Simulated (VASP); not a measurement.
# NiO (Fm-3m) in VASP: single point with r2SCAN

Aim: the single point of NiO with r2SCAN.

Everything below comes from runs of VASP 6.6.1. Logs are shortened: lines on timing, memory, paths and dates and some standing lists are left out, and cuts for length are marked.

### 1 The cell of the first run

It takes space group Fm-3m (No. 225, cubic). Conventional cell: a = 4.210 Å, b = 4.210 Å, c = 4.210 Å, α = 90.00°, β = 90.00°, γ = 90.00°. Ni (site symmetry m-3m) has 6 O at 2.10 Å within 2.8 Å. Within 2.8 Å of O (site symmetry m-3m) lie 6 Ni at 2.10 Å.

### 2 Single point, r2SCAN

Input file POSCAR:

```
NiO
1.0
    0.0000000000      2.1050000000      2.1050000000
    2.1050000000      0.0000000000      2.1050000000
    2.1050000000      2.1050000000      0.0000000000
Ni O
1 1
Direct
    0.0000000000      0.0000000000      0.0000000000
    0.5000000000      0.5000000000      0.5000000000
```

Input file INCAR.step1:

```
SYSTEM = NiO
PREC = Accurate
ENCUT = 660
ISMEAR = -1
SIGMA = 0.1
LREAL = .False.
LASPH = .True.
NELM = 120
NBANDS = 15
GGA = PE
ALGO = Normal
EDIFF = 1E-5
LWAVE = .True.
LCHARG = .False.
GGA_COMPAT = .False.
```

Input file INCAR.step2:

```
SYSTEM = NiO
PREC = Accurate
ENCUT = 660
EDIFF = 1E-6
ISMEAR = -1
SIGMA = 0.1
LREAL = .False.
LASPH = .True.
NELM = 120
ALGO = Normal
ISIF = 2
LWAVE = .False.
LCHARG = .False.
METAGGA = R2SCAN
LMIXTAU = .True.
NBANDS = 15
ISTART = 1
GGA_COMPAT = .False.
```

Input file KPOINTS:

```
regular mesh
0
Gamma
  2 2 2
  0 0 0
```

Potentials or basis: VASP PAW PBE potentials, release 64 (Ni, O).

Started as:

```sh
$ cat potpaw_PBE.64/Ni/POTCAR potpaw_PBE.64/O/POTCAR > POTCAR
$ cp INCAR.step1 INCAR
$ mpirun -np 1 vasp_std > vasp.out
$ cp INCAR.step2 INCAR
$ mpirun -np 1 vasp_std > vasp.out
```

OUTCAR:

```text
SYSTEM = NiO
   PREC = Accurate
   ENCUT = 660
   EDIFF = 1E-6
   ISMEAR = -1
   LREAL = .False.
   LASPH = .True.
   NELM = 120
   ISIF = 2
   METAGGA = R2SCAN
   ISTART = 1

 ion  position               nearest neighbor table
   1  0.000  0.000  0.000-   2 2.10   2 2.10   2 2.10   2 2.10   2 2.10   2 2.10
   2  0.500  0.500  0.500-   1 2.10   1 2.10   1 2.10   1 2.10   1 2.10   1 2.10

  LATTYP: Found a face centered cubic cell.
 ALAT       =     4.2100000000

  Lattice vectors:

 A1 = (   0.0000000000,   2.1050000000,   2.1050000000)
 A2 = (   2.1050000000,   0.0000000000,   2.1050000000)
 A3 = (   2.1050000000,   2.1050000000,   0.0000000000)

Analysis of symmetry for initial positions (statically):
=====================================================================
 Subroutine PRICEL returns:
 Original cell was already a primitive cell.

 Routine SETGRP: Setting up the symmetry group for a
 face centered cubic supercell.

 Subroutine GETGRP returns: Found 48 space group operations
 (whereof 48 operations were pure point group operations)
 out of a pool of 48 trial point group operations.

The static configuration has the point symmetry O_h .

Analysis of symmetry for dynamics (positions and initial velocities):
=====================================================================
 Subroutine PRICEL returns:
 Original cell was already a primitive cell.

 Routine SETGRP: Setting up the symmetry group for a
 face centered cubic supercell.

 Subroutine GETGRP returns: Found 48 space group operations
 (whereof 48 operations were pure point group operations)
 out of a pool of 48 trial point group operations.

The dynamic configuration has the point symmetry O_h .

 Subroutine INISYM returns: Found 48 space group operations
 (whereof 48 operations are pure point group operations),
 and found     1 'primitive' translations

----------------------------------------------------------------------------------------

                                     Primitive cell

  volume of cell :      18.6546

  direct lattice vectors                    reciprocal lattice vectors
     0.000000000  2.105000000  2.105000000    -0.237529691  0.237529691  0.237529691
     2.105000000  0.000000000  2.105000000     0.237529691 -0.237529691  0.237529691
     2.105000000  2.105000000  0.000000000     0.237529691  0.237529691 -0.237529691

  length of vectors
     2.976919549  2.976919549  2.976919549     0.411413493  0.411413493  0.411413493

  position of ions in fractional coordinates (direct lattice)
     0.000000000  0.000000000  0.000000000
     0.500000000  0.500000000  0.500000000

  ion indices of the primitive-cell ions
   primitive index   ion index
                 1           1
                 2           2

----------------------------------------------------------------------------------------

 KPOINTS: regular mesh

Automatic generation of k-mesh.
 Grid dimensions read from file:
 generate k-points for:    2    2    2

 Generating k-lattice:

  Cartesian coordinates                     Fractional coordinates (reciprocal lattice)
    -0.118764846  0.118764846  0.118764846     0.500000000  0.000000000  0.000000000
     0.118764846 -0.118764846  0.118764846     0.000000000  0.500000000  0.000000000
     0.118764846  0.118764846 -0.118764846     0.000000000  0.000000000  0.500000000

  Length of vectors
     0.205706747  0.205706747  0.205706747

  Shift w.r.t. Gamma in fractional coordinates (k-lattice)
     0.000000000  0.000000000  0.000000000

 Subroutine IBZKPT returns following result:
 ===========================================

 Found      3 irreducible k-points:

 Following reciprocal coordinates:
            Coordinates               Weight
  0.000000  0.000000  0.000000      1.000000
  0.500000  0.000000  0.000000      4.000000
  0.500000  0.500000  0.000000      3.000000
   k-points           NKPTS =      3   k-points in BZ     NKDIM =      3   number of bands    NBANDS=     15
   number of dos      NEDOS =    301   number of ions     NIONS =      2
   total plane-waves  NPLWV =  21952
   dimension x,y,z NGX =    28 NGY =   28 NGZ =   28
   dimension x,y,z NGXF=    56 NGYF=   56 NGZF=   56
   ions per type =               1   1
   NGX,Y,Z   is equivalent  to a cutoff of  15.64, 15.64, 15.64 a.u.
   NGXF,Y,Z  is equivalent  to a cutoff of  31.27, 31.27, 31.27 a.u.
 SYSTEM =  NiO
   PREC   = accura    normal or accurate (medium, high low for compatibility)
   ISTART =      1    job   : 0-new  1-cont  2-samecut
   ICHARG =      0    charge: 1-file 2-atom 10-const
   ISPIN  =      1    spin polarized calculation?
   LNONCOLLINEAR =      F non collinear calculations
   LSORBIT =      F    spin-orbit coupling
   LASPH  =      T    aspherical Exc in radial PAW
   ENCUT  =  660.0 eV  48.51 Ry    6.96 a.u.   6.24  6.24  6.24*2*pi/ulx,y,z
   NELM   =    120;   NELMIN=  2; NELMDL=  0     # of ELM steps
   EDIFF  = 0.1E-05   stopping-criterion for ELM
   LREAL  =      F    real-space projection
   EDIFFG = 0.1E-04   stopping-criterion for IOM
   NSW    =      0    number of steps for IOM
   IBRION =     -1    ionic relax: 0-MD 1-quasi-New 2-CG
   NFREE  =      0    steps in history (QN), initial steepest desc. (CG)
   ISIF   =      2    stress and relaxation
   ISYM   =      2    0-nonsym 1-usesym 2-fastsym
   POTIM  = 0.5000    time-step for ionic-motion
   TEBEG  =    0.0;   TEEND  =   0.0 temperature during run
   PSTRESS=    0.0 pullay stress
   NELECT =      16.0000    total number of electrons
   NUPDOWN=      -1.0000    fix difference up-down
   EMIN   =  10.00;   EMAX   =-10.00  energy-range for DOS
   EFERMI =   0.00;   METHOD = LEGACY
   ISMEAR =    -1;   SIGMA  =   0.10  broadening in eV -4-tet -1-fermi 0-gaus
   EFERMI_NEDOS =   21; number of points for ismear=-14 and -15
   IALGO  =     38    algorithm
   IMIX   =      4    mixing-type and parameters
     AMIX     =   0.40;   BMIX     =  1.00
     AMIX_MAG =   1.60;   BMIX_MAG =  1.00
  volume/ion in A,a.u.               =       9.33        62.94
  Fermi-wavevector in a.u.,A,eV,Ry     =   1.555438  2.939352 32.917767  2.419388
  Thomas-Fermi vector in A             =   2.659379
   LORBIT       =      0    0 simple, 1 ext, 2 COOP (PROOUT), +10 PAW based schemes
   METAGGA = R2SCAN    functional components
   LHFCALC =     F    Hartree Fock is set to
   AEXX    =    0.0000 exact exchange contribution
   IVDW    =     0    specifies the selected vdW correction
   LEPSILON=     F    determine dielectric tensor
   LRPA    =     F    only Hartree local field effects (RPA)
 non-spin polarized calculation
  energy-cutoff  :      660.00
  volume of cell :       18.65
 maximum number of plane-waves:       725
 NGX is ok and might be reduce to    28
   NGX = 13   NGY = 13   NGZ = 13

 number of electron      15.9999998 magnetization

 Free energy of the ion-electron system (eV)
  ---------------------------------------------------
  ext. energy  EPLUGINS =         0.00000000
  ---------------------------------------------------
  free energy    TOTEN  =       -19.58580206 eV

  energy without entropy =      -19.58546655  energy(sigma->0) =      -19.58563430

 E-fermi :   8.0397     XC(G=0): -13.2046

 val. band max:        7.1951403800   @ k =   0.5000   0.5000   0.0000
 cond. band min:       8.9786020557   @ k =   0.5000   0.0000   0.0000
 fundamental gap:      1.7834616757
 Fermi energy:         8.0396795854

 k-point     1 :       0.0000    0.0000    0.0000
  band No.  band energies     occupation
      1     -14.0166      2.00000
      2       4.1196      2.00000
      3       4.1196      2.00000
      4       4.1196      2.00000
      5       5.6403      2.00000
      6       5.6403      2.00000
      7       5.6404      2.00000
      8       6.3324      2.00000
      9       6.3324      2.00000
     10       9.3903      0.00000
     11      25.8795      0.00000
     12      27.0061      0.00000
     13      27.0061      0.00000
     14      27.0061      0.00000
     15      30.6907      0.00000

 k-point     2 :       0.5000    0.0000    0.0000
  band No.  band energies     occupation
      1     -12.7898      2.00000
      2      -0.7729      2.00000
      3       1.9797      2.00000
      4       1.9797      2.00000
      5       6.4439      2.00000
      6       6.4440      2.00000
      7       6.7721      1.99999
      8       8.9786      0.00017
      9       8.9786      0.00017
     10      13.5837      0.00000
     11      18.0128      0.00000
     12      22.2119      0.00000
     13      22.2119      0.00000
     14      29.4795      0.00000
     15      34.0910      0.00000

 k-point     3 :       0.5000    0.5000    0.0000
  band No.  band energies     occupation
      1     -12.7208      2.00000
      2       0.3888      2.00000
      3       2.8700      2.00000
      4       2.8700      2.00000
      5       4.7350      2.00000
      6       6.6693      2.00000
      7       6.6693      2.00000
      8       6.7175      2.00000
      9       7.1951      1.99957
     10      14.3004      0.00000
     11      18.5967      0.00000
     12      20.2992      0.00000
     13      24.8748      0.00000
     14      24.8748      0.00000
     15      36.7284      0.00000

------------------------ aborting loop because EDIFF is reached ----------------------------------------

  FORCE on cell =-STRESS in cart. coord.  units (eV):
  Direction    XX          YY          ZZ          XY          YZ          ZX
  --------------------------------------------------------------------------------------
  -------------------------------------------------------------------------------------
  Total       -2.4403501     -2.4403501     -2.4403501     -0.0000000      0.0000000     -0.0000000
  in kB     -209.5928293   -209.5928293   -209.5928293     -0.0000000      0.0000000     -0.0000000
  external PRESSURE =    -209.5928293 kB  Pullay stress =       0.0000000 kB

 VOLUME and BASIS-vectors are now :
 -----------------------------------------------------------------------------
  energy-cutoff  :      660.00
  volume of cell :       18.65
      direct lattice vectors                 reciprocal lattice vectors
     0.000000000  2.105000000  2.105000000    -0.237529691  0.237529691  0.237529691
     2.105000000  0.000000000  2.105000000     0.237529691 -0.237529691  0.237529691
     2.105000000  2.105000000  0.000000000     0.237529691  0.237529691 -0.237529691

 POSITION                                       TOTAL-FORCE (eV/Angst)
 -----------------------------------------------------------------------------------
      0.00000      0.00000      0.00000        -0.000000     -0.000000     -0.000000
      2.10500      2.10500      2.10500         0.000000      0.000000      0.000000
 -----------------------------------------------------------------------------------
    total drift:                                0.000000      0.000000      0.000000

  FREE ENERGIE OF THE ION-ELECTRON SYSTEM (eV)
  ---------------------------------------------------
  free  energy   TOTEN  =       -19.5858020582 eV

  energy  without entropy=      -19.5854665473  energy(sigma->0) =      -19.58563430
```

Wall time 31 s (1 thread of AMD EPYC 7R43 (Zen 3), shared host); peak memory 0.12 GiB.

Results:

```yaml
Free_energy: -19.5858 eV
Pressure: -21.0 GPa
Band_gap_on_the_k_mesh: zero (band 8 reaches 8.98 eV, above the bottom of band 9 at 6.33 eV)
```

Levels at points of the mesh, in eV from the Fermi level:
```csv
k point,band 5,band 6,band 7,band 8,band 9,band 10,band 11,band 12,band 13,band 14
"(0.00, 0.00, 0.00)",-2.40,-2.40,-2.40,-1.71,-1.71,1.35,17.84,18.97,18.97,18.97
"(0.50, 0.00, 0.00)",-1.60,-1.60,-1.27,0.94,0.94,5.54,9.97,14.17,14.17,21.44
"(0.50, 0.50, 0.00)",-3.30,-1.37,-1.37,-1.32,-0.84,6.26,10.56,12.26,16.84,16.84
```

Caveat: the k points lie up to 1.29 Å⁻¹ apart; the PAW data sets were made with another functional, which shifts forces and pressure a little; the run has no spin polarisation; semilocal functionals often make such compounds metallic where correlation or magnetic order opens a gap, which also shifts bond lengths. Spin polarisation is off, so any magnetic state and its effect on volume and gap are missing.
